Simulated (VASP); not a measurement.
Input of a VASP 6.6.1 run:

INCAR

```
SYSTEM = CmSe2
PREC = Accurate ; ENCUT = 500
EDIFF = 1E-6 ; ISMEAR = 0
SIGMA = 0.05 ; LREAL = .False.
LASPH = .True. ; NELM = 200
ALGO = Normal ; ISIF = 2
LWAVE = .False. ; LCHARG = .False.
LMAXMIX = 6 ; LDAU = .True.
LDAUTYPE = 2 ; LDAUL = 3 -1
LDAUU = 6 0 ; LDAUJ = 0 0
LDAUPRINT = 1 ; GGA = CA
NBANDS = 22 ; GGA_COMPAT = .False.
```

The input KPOINTS:

```
regular mesh
0
Gamma
  5 5 5
  0 0 0
```

The input POSCAR:

```
CmSe2
1.0
    0.0000000000      3.4046647951      3.4046647951
    3.4046647951      0.0000000000      3.4046647951
    3.4046647951      3.4046647951      0.0000000000
Cm Se
1 2
Direct
    0.0000000000      0.0000000000      0.0000000000
    0.2500000000      0.2500000000      0.2500000000
    0.7500000000      0.7500000000      0.7500000000
```

Potentials or basis: VASP PAW LDA potentials, release 64 (Cm, Se).

Launch:

```console
$ cat potpaw_LDA.64/Cm/POTCAR potpaw_LDA.64/Se/POTCAR > POTCAR
$ mpirun -np 1 vasp_std > vasp.out
```

(1) Predict the pressure.

(2) Predict the band gap on the k mesh.

Results:

(1) -7.4 GPa.

(2) zero (bands 15 and 16 overlap by 0.04 eV).

Caveat: the cell stands under tension; spin-orbit coupling is left out, which moves the levels of the heavy elements; U without spin polarisation on a metal has little footing.

Timing: the LDA+U single point behind this (3 atoms in its input) took 1.8 min on one MPI rank of Intel Xeon 8259CL. The host was shared with other jobs, which can slow a run.
